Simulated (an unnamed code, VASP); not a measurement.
**Ge: VASP beside the unnamed code**

```
Ge
1.0
     1.59925    0.92333    2.21360
    -1.59925    0.92333    2.21360
     0.00000   -1.84665    2.21360
Ge
1
Direct
  0.50000 0.50000 0.50000
```

Alike in both runs: task relaxation of cell and atoms; functional PBE; k mesh 24 × 24 × 24; occupations gaussian, width 0.1 eV; no spin polarisation.

|  | VASP | unnamed code |
| --- | --- | --- |
| version | VASP 6.6.1 | unnamed code |
| potentials or method | VASP PAW PBE potentials, release 64 (Ge_d) | scalar-relativistic, plane waves, PAW |
| plane-wave cutoff (eV) | 600 | 420 |
| valence electrons in the cell | 14 | 14 |

The unnamed code gave:

* gap on the k mesh at the Fermi level, each at its own relaxed structure (eV): none
* relaxed volume (Å³/atom): 19.56
* relaxed length of the cell vector where the two differ most in proportion (Å): 3.022

Task: Which values does VASP return?

Result: gap on the k mesh at the Fermi level, each at its own relaxed structure (eV): none; relaxed volume (Å³/atom): 19.57; relaxed length of the cell vector where the two differ most in proportion (Å): 3.016.

A gap of «none» marks a metal or a gap that the smearing closes.

How long it took:

|  | VASP | unnamed code |
| --- | --- | --- |
| wall time | not given | 181 s |
| run on | 1 core | 1 thread |
| processor | Intel Xeon Platinum 8259CL (Skylake/Cascade Lake) | Arm Neoverse V2 |
| launch command | `mpirun -np 1 vasp_std > vasp.out` | `dft run input.yaml --threads 1 --pin off --max-ram 2560MiB --backend cpu --events-out ev --progress --plain --runs-dir out` |

Each time is that of a single run on a host shared with other jobs, which can slow it. The unnamed code's time covers its whole relaxation, of 12 steps. The unnamed code was a development build.
